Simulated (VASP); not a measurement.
# ScSi2 in VASP: notebook

Runs on ScSi2. Level: PBE. Tasks: single point.

Program: VASP 6.6.1. These are calculated values, not measurements. Logs are shortened: lines on timing, memory, paths and dates and some standing lists are left out, and cuts for length are marked.

### 1 The cell of the first run

Symmetry: P6/mmm, No. 191, hexagonal system. Conventional cell: a = 3.611 Å, b = 3.611 Å, c = 3.818 Å, α = 90.00°, β = 90.00°, γ = 120.00°. Within 3.9 Å of Sc (site symmetry 6/mmm) lie 12 Si at 2.83 Å and 8 Sc at 3.61 to 3.82 Å. Within 2.9 Å of Si (site symmetry -6m2) lie 3 Si at 2.08 Å and 6 Sc at 2.83 Å.

### 2 Single point, PBE (14.37 Å³/atom)

Contents of INCAR:

```
PREC = Accurate
ENCUT = 520
EDIFF = 1E-6
ISMEAR = -1
SIGMA = 0.05
LREAL = False
LASPH = True
NELM = 100
ALGO = Normal
ISIF = 2
LWAVE = False
LCHARG = False
GGA = PE
NBANDS = 16
```

Contents of KPOINTS:

```
regular mesh
0
Gamma
  8 8 7
```

Contents of POSCAR:

```
ScSi2
1.0
    3.6105344768      0.0000000000      0.0000000000
   -1.8052672384      3.1268145782      0.0000000000
    0.0000000000      0.0000000000      3.8176962911
Sc Si
1 2
Direct
    0.0000000000      0.0000000000      0.0000000000
    0.6666666667      0.3333333333      0.5000000000
    0.3333333333      0.6666666667      0.5000000000
```

Potentials or basis: VASP PAW PBE potentials, release 64 (Sc_sv, Si).

Started as:

```
$ cat potpaw_PBE.64/Sc_sv/POTCAR potpaw_PBE.64/Si/POTCAR > POTCAR
$ mpirun -np 1 vasp_std > vasp.out
```

OUTCAR:

```text
PREC = Accurate
   ENCUT = 520
   EDIFF = 1E-6
   ISMEAR = -1
   LREAL = False
   LASPH = True
   NELM = 100
   ISIF = 2
   GGA = PE

 ion  position               nearest neighbor table
   1  0.000  0.000  0.000-   2 2.83   3 2.83   2 2.83   3 2.83   2 2.83   2 2.83   3 2.83   3 2.83
                             2 2.83   2 2.83   3 2.83   3 2.83
   2  0.667  0.333  0.500-   3 2.08   3 2.08   3 2.08   1 2.83   1 2.83   1 2.83   1 2.83   1 2.83
                             1 2.83
   3  0.333  0.667  0.500-   2 2.08   2 2.08   2 2.08   1 2.83   1 2.83   1 2.83   1 2.83   1 2.83
                             1 2.83

  LATTYP: Found a hexagonal cell.
 ALAT       =     3.6105344768
 C/A-ratio  =     1.0573770492

  Lattice vectors:

 A1 = (   3.6105344768,   0.0000000000,   0.0000000000)
 A2 = (  -1.8052672384,   3.1268145782,   0.0000000000)
 A3 = (   0.0000000000,   0.0000000000,   3.8176962911)

Analysis of symmetry for initial positions (statically):
=====================================================================
 Subroutine PRICEL returns:
 Original cell was already a primitive cell.

 Routine SETGRP: Setting up the symmetry group for a
 hexagonal supercell.

 Subroutine GETGRP returns: Found 24 space group operations
 (whereof 24 operations were pure point group operations)
 out of a pool of 24 trial point group operations.

The static configuration has the point symmetry D_6h.

Analysis of symmetry for dynamics (positions and initial velocities):
=====================================================================
 Subroutine PRICEL returns:
 Original cell was already a primitive cell.

 Routine SETGRP: Setting up the symmetry group for a
 hexagonal supercell.

 Subroutine GETGRP returns: Found 24 space group operations
 (whereof 24 operations were pure point group operations)
 out of a pool of 24 trial point group operations.

The dynamic configuration has the point symmetry D_6h.

 Subroutine INISYM returns: Found 24 space group operations
 (whereof 24 operations are pure point group operations),
 and found     1 'primitive' translations

----------------------------------------------------------------------------------------

                                     Primitive cell

  volume of cell :      43.0998

  direct lattice vectors                    reciprocal lattice vectors
     3.610534477  0.000000000  0.000000000     0.276967304  0.159907148  0.000000000
    -1.805267238  3.126814578  0.000000000     0.000000000  0.319814295  0.000000000
     0.000000000  0.000000000  3.817696291     0.000000000  0.000000000  0.261938070

  length of vectors
     3.610534477  3.610534477  3.817696291     0.319814295  0.319814295  0.261938070

  position of ions in fractional coordinates (direct lattice)
     0.000000000  0.000000000  0.000000000
     0.666666667  0.333333333  0.500000000
     0.333333333  0.666666667  0.500000000

  ion indices of the primitive-cell ions
   primitive index   ion index
                 1           1
                 2           2
                 3           3

----------------------------------------------------------------------------------------

 KPOINTS: regular mesh

Automatic generation of k-mesh.
 Grid dimensions read from file:
 generate k-points for:    8    8    7

 Generating k-lattice:

  Cartesian coordinates                     Fractional coordinates (reciprocal lattice)
     0.034620913  0.019988393  0.000000000     0.125000000  0.000000000  0.000000000
     0.000000000  0.039976787  0.000000000     0.000000000  0.125000000  0.000000000
     0.000000000  0.000000000  0.037419724     0.000000000  0.000000000  0.142857143

  Length of vectors
     0.039976787  0.039976787  0.037419724

  Shift w.r.t. Gamma in fractional coordinates (k-lattice)
     0.000000000  0.000000000  0.000000000

 Subroutine IBZKPT returns following result:
 ===========================================

 Found     40 irreducible k-points:

 Following reciprocal coordinates:
            Coordinates               Weight
  0.000000  0.000000  0.000000      1.000000
  0.125000 -0.000000  0.000000      6.000000
  0.250000 -0.000000  0.000000      6.000000
  0.375000 -0.000000  0.000000      6.000000
  0.500000 -0.000000  0.000000      3.000000
  0.125000  0.125000  0.000000      6.000000
[... 16 lines left out ...]
  0.250000 -0.000000  0.285714     12.000000
  0.375000 -0.000000  0.285714     12.000000
 [... further k-points ...]
   k-points           NKPTS =     40   k-points in BZ     NKDIM =     40   number of bands    NBANDS=     16
   number of dos      NEDOS =    301   number of ions     NIONS =      3
   total plane-waves  NPLWV =  21952
   dimension x,y,z NGX =    28 NGY =   28 NGZ =   28
   dimension x,y,z NGXF=    56 NGYF=   56 NGZF=   56
   ions per type =               1   2
   NGX,Y,Z   is equivalent  to a cutoff of  12.89, 12.89, 12.19 a.u.
   NGXF,Y,Z  is equivalent  to a cutoff of  25.79, 25.79, 24.39 a.u.
 SYSTEM =  unknown system
   PREC   = accura    normal or accurate (medium, high low for compatibility)
   ISTART =      0    job   : 0-new  1-cont  2-samecut
   ICHARG =      2    charge: 1-file 2-atom 10-const
   ISPIN  =      1    spin polarized calculation?
   LNONCOLLINEAR =      F non collinear calculations
   LSORBIT =      F    spin-orbit coupling
   LASPH  =      T    aspherical Exc in radial PAW
   ENCUT  =  520.0 eV  38.22 Ry    6.18 a.u.   6.71  6.71  7.10*2*pi/ulx,y,z
   NELM   =    100;   NELMIN=  2; NELMDL= -5     # of ELM steps
   EDIFF  = 0.1E-05   stopping-criterion for ELM
   LREAL  =      F    real-space projection
   EDIFFG = 0.1E-04   stopping-criterion for IOM
   NSW    =      0    number of steps for IOM
   IBRION =     -1    ionic relax: 0-MD 1-quasi-New 2-CG
   NFREE  =      0    steps in history (QN), initial steepest desc. (CG)
   ISIF   =      2    stress and relaxation
   ISYM   =      2    0-nonsym 1-usesym 2-fastsym
   POTIM  = 0.5000    time-step for ionic-motion
   TEBEG  =    0.0;   TEEND  =   0.0 temperature during run
   PSTRESS=    0.0 pullay stress
   NELECT =      19.0000    total number of electrons
   NUPDOWN=      -1.0000    fix difference up-down
   EMIN   =  10.00;   EMAX   =-10.00  energy-range for DOS
   EFERMI =   0.00;   METHOD = LEGACY
   ISMEAR =    -1;   SIGMA  =   0.05  broadening in eV -4-tet -1-fermi 0-gaus
   EFERMI_NEDOS =   21; number of points for ismear=-14 and -15
   IALGO  =     38    algorithm
   IMIX   =      4    mixing-type and parameters
     AMIX     =   0.40;   BMIX     =  1.00
     AMIX_MAG =   1.60;   BMIX_MAG =  1.00
  volume/ion in A,a.u.               =      14.37        96.95
  Fermi-wavevector in a.u.,A,eV,Ry     =   1.245951  2.354506 21.121608  1.552394
  Thomas-Fermi vector in A             =   2.380150
   LORBIT       =      0    0 simple, 1 ext, 2 COOP (PROOUT), +10 PAW based schemes
   GGA     = PE    functional components
[... 5 lines left out ...]
 non-spin polarized calculation
  energy-cutoff  :      520.00
  volume of cell :       43.10
 maximum number of plane-waves:      1174
 NGX is ok and might be reduce to    28
   NGX = 13   NGY = 13   NGZ = 15

 number of electron      19.0000001 magnetization

 Free energy of the ion-electron system (eV)
  ---------------------------------------------------
  ext. energy  EPLUGINS =         0.00000000
  ---------------------------------------------------
  free energy    TOTEN  =       -17.01653611 eV

  energy without entropy =      -17.00236634  energy(sigma->0) =      -17.00945123

 E-fermi :   9.6870     XC(G=0): -11.4176

 val. band max:        9.6562349423   @ k =   0.3750   0.1250   0.2857
 cond. band min:       9.7382041080   @ k =   0.2500  -0.0000   0.2857
 fundamental gap:      0.0819691657
 Fermi energy:         9.6870120029

 k-point     1 :       0.0000    0.0000    0.0000
  band No.  band energies     occupation
      1     -39.7821      2.00000
      2     -18.5148      2.00000
      3     -18.4160      2.00000
      4     -18.4160      2.00000
      5      -4.4617      2.00000
      6       6.0594      2.00000
[... 8 lines left out ...]
     15      12.4857      0.00000
     16      12.4857      0.00000

 k-point     2 :       0.1250   -0.0000    0.0000
  band No.  band energies     occupation
      1     -39.7801      2.00000
      2     -18.5112      2.00000
      3     -18.4386      2.00000
      4     -18.4210      2.00000
      5      -4.2258      2.00000
      6       5.0336      2.00000
[... 8 lines left out ...]
     15      12.5776      0.00000
     16      13.0172      0.00000

 k-point     3 :       0.2500   -0.0000    0.0000
  band No.  band energies     occupation
      1     -39.7755      2.00000
      2     -18.5023      2.00000
      3     -18.4926      2.00000
      4     -18.4332      2.00000
      5      -3.5354      2.00000
      6       3.0285      2.00000
[... 8 lines left out ...]
     15      14.4891      0.00000
     16      14.6090      0.00000

 k-point     4 :       0.3750   -0.0000    0.0000
  band No.  band energies     occupation
      1     -39.7708      2.00000
      2     -18.5458      2.00000
      3     -18.4935      2.00000
      4     -18.4453      2.00000
      5      -2.4484      2.00000
      6       1.0414      2.00000
[... 8 lines left out ...]
     15      14.2740      0.00000
     16      15.1234      0.00000

 k-point     5 :       0.5000   -0.0000    0.0000
  band No.  band energies     occupation
      1     -39.7689      2.00000
      2     -18.5675      2.00000
      3     -18.4898      2.00000
      4     -18.4504      2.00000
      5      -1.4035      2.00000
      6      -0.3141      2.00000
[... 8 lines left out ...]
     15      12.9266      0.00000
     16      15.6020      0.00000

 k-point     6 :       0.1250    0.1250    0.0000
  band No.  band energies     occupation
      1     -39.7768      2.00000
      2     -18.5049      2.00000
      3     -18.4743      2.00000
      4     -18.4322      2.00000
      5      -3.7626      2.00000
      6       3.7553      2.00000
[... 8 lines left out ...]
     15      13.2368      0.00000
     16      14.3782      0.00000

 k-point     7 :       0.2500    0.1250    0.0000
  band No.  band energies     occupation
      1     -39.7722      2.00000
      2     -18.5223      2.00000
      3     -18.4961      2.00000
      4     -18.4499      2.00000
      5      -2.8712      2.00000
      6       2.0077      2.00000
[... 8 lines left out ...]
     15      14.4192      0.00000
     16      14.6018      0.00000

 k-point     8 :       0.3750    0.1250    0.0000
  band No.  band energies     occupation
      1     -39.7689      2.00000
      2     -18.5554      2.00000
      3     -18.4898      2.00000
      4     -18.4627      2.00000
      5      -1.6638      2.00000
      6       0.2717      2.00000
[... 8 lines left out ...]
     15      13.9174      0.00000
     16      15.3100      0.00000

 k-point     9 :       0.2500    0.2500    0.0000
  band No.  band energies     occupation
      1     -39.7689      2.00000
      2     -18.5386      2.00000
      3     -18.4898      2.00000
      4     -18.4798      2.00000
      5      -1.8311      2.00000
      6       0.9578      2.00000
[... 8 lines left out ...]
     15      14.6146      0.00000
     16      15.2118      0.00000
[... 172 lines left out ...]
 k-point    19 :       0.2500    0.2500    0.1429
  band No.  band energies     occupation
      1     -39.7683      2.00000
      2     -18.5358      2.00000
      3     -18.5032      2.00000
      4     -18.4779      2.00000
      5      -1.7693      2.00000
      6       0.9993      2.00000
[... 8 lines left out ...]
     15      13.9237      0.00000
     16      14.8899      0.00000

 k-point    20 :       0.3750    0.2500    0.1429
  band No.  band energies     occupation
      1     -39.7669      2.00000
      2     -18.5366      2.00000
      3     -18.5004      2.00000
      4     -18.4958      2.00000
      5      -0.7957      2.00000
      6      -0.0081      2.00000
[... 8 lines left out ...]
     15      14.3907      0.00000
     16      15.0379      0.00000

 k-point    21 :       0.0000    0.0000    0.2857
  band No.  band energies     occupation
      1     -39.7796      2.00000
      2     -18.5704      2.00000
      3     -18.4119      2.00000
      4     -18.4119      2.00000
      5      -3.9233      2.00000
      6       3.2603      2.00000
[... 8 lines left out ...]
     15      14.3522      0.00000
     16      14.3522      0.00000

 k-point    22 :       0.1250   -0.0000    0.2857
  band No.  band energies     occupation
      1     -39.7778      2.00000
      2     -18.5651      2.00000
      3     -18.4334      2.00000
      4     -18.4168      2.00000
      5      -3.7190      2.00000
      6       3.4668      2.00000
[... 8 lines left out ...]
     15      13.6517      0.00000
     16      14.2993      0.00000

 k-point    23 :       0.2500   -0.0000    0.2857
  band No.  band energies     occupation
      1     -39.7732      2.00000
      2     -18.5522      2.00000
      3     -18.4849      2.00000
      4     -18.4287      2.00000
      5      -3.1197      2.00000
      6       3.2492      2.00000
[... 8 lines left out ...]
     15      14.4396      0.00000
     16      14.8946      0.00000

 k-point    24 :       0.3750   -0.0000    0.2857
  band No.  band energies     occupation
      1     -39.7687      2.00000
      2     -18.5407      2.00000
      3     -18.5344      2.00000
      4     -18.4406      2.00000
      5      -2.1856      2.00000
      6       1.3515      2.00000
[... 8 lines left out ...]
     15      14.1810      0.00000
     16      15.3773      0.00000

 [... further k-points ...]
[... 5 lines left out ...]
  --------------------------------------------------------------------------------------
  -------------------------------------------------------------------------------------
  Total       12.9278994     12.9278994      1.4263573      0.0000000      0.0000000      0.0000000
  in kB      480.5776254    480.5776254     53.0229535      0.0000000      0.0000000      0.0000000
  external PRESSURE =     338.0594014 kB  Pullay stress =       0.0000000 kB

 VOLUME and BASIS-vectors are now :
 -----------------------------------------------------------------------------
  energy-cutoff  :      520.00
  volume of cell :       43.10
      direct lattice vectors                 reciprocal lattice vectors
     3.610534477  0.000000000  0.000000000     0.276967304  0.159907148  0.000000000
    -1.805267238  3.126814578  0.000000000     0.000000000  0.319814295  0.000000000
     0.000000000  0.000000000  3.817696291     0.000000000  0.000000000  0.261938070

 POSITION                                       TOTAL-FORCE (eV/Angst)
 -----------------------------------------------------------------------------------
      0.00000      0.00000      0.00000         0.000000      0.000000      0.000000
      1.80527      1.04227      1.90885         0.000000      0.000000      0.000000
     -0.00000      2.08454      1.90885        -0.000000      0.000000      0.000000
 -----------------------------------------------------------------------------------
    total drift:                               -0.000000      0.000000      0.000000

  FREE ENERGIE OF THE ION-ELECTRON SYSTEM (eV)
  ---------------------------------------------------
  free  energy   TOTEN  =       -17.0165361140 eV

  energy  without entropy=      -17.0023663426  energy(sigma->0) =      -17.00945123
```

Wall time 24 s (1 thread of Intel Xeon Platinum 8259CL at 2.50GHz (Skylake/Cascade Lake), shared host); peak memory 0.17 GiB.

Results:

| Property | Result |
| --- | --- |
| Free energy | -17.0165 eV |
| Pressure | 33.8 GPa |
| Band gap on the k mesh | zero (an odd number of electrons rules out a gap without spin polarisation) |

Caveat: the stress differs along the axes, from 5 to 48 GPa.

### 3 Single point, PBE (14.67 Å³/atom)

This run uses another cell than the first one, of 14.67 Å³/atom.

Contents of INCAR:

```
  ALGO = Normal
  EDIFF = 1E-7
  ENCUT = 520
  GGA = PE
  ISIF = 2
  ISMEAR = -1
  LASPH = T
  LCHARG = F
  LREAL = F
  LWAVE = F
  NBANDS = 16
  NELM = 80
  PREC = Accurate
  SIGMA = 0.05
```

Contents of KPOINTS:

```
k-points
0
Gamma
  8 8 7
```

Contents of POSCAR:

```
ScSi2
1.0
    3.6354355015      0.0000000000      0.0000000000
   -1.8177177507      3.1483794981      0.0000000000
    0.0000000000      0.0000000000      3.8440260630
Sc Si
1 2
Direct
    0.0000000000      0.0000000000      0.0000000000
    0.6666666667      0.3333333333      0.5000000000
    0.3333333333      0.6666666667      0.5000000000
```

Potentials or basis: VASP PAW PBE potentials, release 64 (Sc_sv, Si).

Started as:

```
$ cat potpaw_PBE.64/Sc_sv/POTCAR potpaw_PBE.64/Si/POTCAR > POTCAR
$ mpirun -np 1 vasp_std > vasp.out
```

OUTCAR:

```text
EDIFF = 1E-7
   ENCUT = 520
   GGA = PE
   ISIF = 2
   ISMEAR = -1
   LASPH = T
   LREAL = F
   NELM = 80
   PREC = Accurate

 ion  position               nearest neighbor table
   1  0.000  0.000  0.000-   2 2.85   3 2.85   2 2.85   3 2.85   3 2.85   3 2.85   2 2.85   2 2.85
                             2 2.85   2 2.85   3 2.85   3 2.85
   2  0.667  0.333  0.500-   3 2.10   3 2.10   3 2.10   1 2.85   1 2.85   1 2.85   1 2.85   1 2.85
                             1 2.85
   3  0.333  0.667  0.500-   2 2.10   2 2.10   2 2.10   1 2.85   1 2.85   1 2.85   1 2.85   1 2.85
                             1 2.85
[... 648 lines left out ...]
     16      15.0873      0.00000

 [... further k-points ...]
[... 5 lines left out ...]
  --------------------------------------------------------------------------------------
  -------------------------------------------------------------------------------------
  Total       11.6422350     11.6422350      0.8591726      0.0000000     -0.0000000     -0.0000000
  in kB      423.9524040    423.9524039     31.2868026      0.0000000     -0.0000000     -0.0000000
  external PRESSURE =     293.0638702 kB  Pullay stress =       0.0000000 kB

 VOLUME and BASIS-vectors are now :
 -----------------------------------------------------------------------------
  energy-cutoff  :      520.00
  volume of cell :       44.00
      direct lattice vectors                 reciprocal lattice vectors
     3.635435501  0.000000000  0.000000000     0.275070208  0.158811859  0.000000000
    -1.817717751  3.148379498  0.000000000     0.000000000  0.317623717  0.000000000
     0.000000000  0.000000000  3.844026063     0.000000000  0.000000000  0.260143918

 POSITION                                       TOTAL-FORCE (eV/Angst)
 -----------------------------------------------------------------------------------
      0.00000      0.00000      0.00000         0.000000      0.000000      0.000000
      1.81772      1.04946      1.92201        -0.000000      0.000000      0.000000
     -0.00000      2.09892      1.92201         0.000000      0.000000      0.000000
 -----------------------------------------------------------------------------------
    total drift:                               -0.000000      0.000000      0.000000

  FREE ENERGIE OF THE ION-ELECTRON SYSTEM (eV)
  ---------------------------------------------------
  free  energy   TOTEN  =       -17.1935038340 eV

  energy  without entropy=      -17.1797068140  energy(sigma->0) =      -17.18660532
```

stdout:

```text
POSCAR found type information on POSCAR ScSi
 POSCAR found :  2 types and       3 ions
 scaLAPACK will be used
 LDA part: xc-table for (Slater+PW92), standard interpolation
 POSCAR, INCAR and KPOINTS ok, starting setup
 FFT: planning ... GRIDC
 FFT: planning ... GRID_SOFT
 FFT: planning ... GRID
 WAVECAR not read
 entering main loop
```

Run time: 31 s. Hardware: 1 thread of Intel Xeon Platinum 8259CL at 2.50GHz (Skylake/Cascade Lake), shared host; peak memory 0.17 GiB.

Results:

* Free energy: -17.1935 eV
* Pressure: 29.3 GPa
* Band gap on the k mesh: zero (an odd number of electrons rules out a gap without spin polarisation)

Levels at points of the mesh, in eV from the Fermi level:
```tsv
k point	band 6	band 7	band 8	band 9	band 10	band 11	band 12	band 13
(0.00, 0.00, 0.00)	-3.60	-3.51	-3.51	-2.16	1.06	1.06	1.30	1.66
(0.50, 0.00, 0.00)	-9.91	-4.56	-3.29	-2.83	0.48	0.76	2.33	2.51
```

Caveat: the stress differs along the axes, from 3 to 42 GPa.

(Part 1 of 2 ends here.)

The gap in the log of VASP goes by the Fermi energy; the results here count the filled bands.